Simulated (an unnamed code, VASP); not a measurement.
# ZnSnP2 in VASP and in the unnamed code

```xyz
8
Lattice="-2.7403 2.7403 5.7817 2.7403 -2.7403 5.7817 2.7403 2.7403 -5.7817" Properties=species:S:1:pos:R:3 pbc="T T T"
Zn    0.0000    2.7403    2.8909
Zn    0.0000    0.0000    0.0000
Sn    2.7403    0.0000    2.8909
Sn    0.0000    0.0000    5.7817
P     1.2358    1.3701    1.4454
P    -1.3702    1.5045    4.3363
P     4.1105    1.2358   -1.4454
P     1.5045    1.3701    7.2272
```

Alike in both runs: task single point; functional PBEsol; k mesh 8 × 8 × 8; occupations gaussian, width 0.05 eV; no spin polarisation.

|  | VASP | unnamed code |
| --- | --- | --- |
| version | VASP 6.6.1 | unnamed code |
| potentials or method | VASP PAW PBE potentials, release 64 (Zn, Sn_d, P) | scalar-relativistic, plane waves, PAW |
| plane-wave cutoff (eV) | 500 | 520 |
| valence electrons in the cell | 72 | 72 |

VASP gave:

| Quantity | Value |
| --- | --- |
| gap on the k mesh at the Fermi level (eV) | 0.83 |
| least direct gap on the mesh (eV) | 0.83 |
| pressure (GPa) | 2.1 |
| traceless stress, the component that is largest in VASP (GPa) | -2.06 |
| rms of the force components (eV/Å) | 0.041 |

Q: Estimate the unnamed code's values.

A: gap on the k mesh at the Fermi level (eV): 0.81; least direct gap on the mesh (eV): 0.81; pressure (GPa): 2.0; traceless stress, the component that is largest in VASP (GPa): -2.06; rms of the force components (eV/Å): 0.051.

VASP's potentials were made for PBE, not for PBEsol. Atom by atom the forces differ by 0.010 eV/Å (rms over components). The functional is the same, so the differences come from potentials, cutoffs and numerics.

Time and hardware:

- unnamed code: 21 s of wall time on 2 threads of an Intel Xeon 6975P-C (Granite Rapids), started by `dft run input.yaml --threads 2 --pin off --max-ram 4096MiB --backend cpu --events-out ev --progress --plain --runs-dir out`.

Each time is that of a single run on a shared host, so it is rough. A time includes anything else that the run computed. The unnamed code was a development build. These times show the scale of the cost.
